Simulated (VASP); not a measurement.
The system is Pd.

```
CELL_PARAMETERS angstrom
0.00000 1.94490 1.94490
1.94490 0.00000 1.94490
1.94490 1.94490 0.00000
ATOMIC_POSITIONS crystal
Pd 0.00000 0.00000 0.00000
```

* Program: VASP 6.6.1
* Task: relaxation of cell and atoms
* Functional: PBE
* Potentials or basis: VASP PAW PBE potentials, release 64 (Pd)
* Cutoff: 500 eV
* k mesh: 14 × 14 × 14
* Occupations: fermi-dirac, width 0.1 eV
* Spin: no spin polarisation

At the start: pressure 7.9 GPa; volume 14.71 Å³/atom.

**Question.** How do energy, volume and symmetry change on relaxing?

**Answer.** Over 3 steps the energy falls by 14.9 meV/atom and the volume is 15.36 Å³/atom (+4.4 %); space group Fm-3m (No. 225, to 0.1 Å) before and after.

Step by step:
```tsv
step	energy change (eV)	largest force (eV/Å)	pressure (GPa)	volume (Å³)
1	0.0000	0.0000	7.86	14.71
2	0.0120	0.0000	-8.43	16.31
3	-0.0149	0.0000	-0.08	15.36
```

Final structure:
```xyz
1
Lattice="0.0000 1.9730 1.9730 1.9730 0.0000 1.9730 1.9730 1.9730 0.0000" Properties=species:S:1:pos:R:3 pbc="T T T"
Pd    0.0000    0.0000    0.0000
```

The PBE cell relaxation behind this needed 30 s (wall time) on one MPI rank of Intel Xeon (Emerald Rapids). The command was `mpirun -np 1 vasp_std > vasp.out`. The host was shared, so the time is rough.
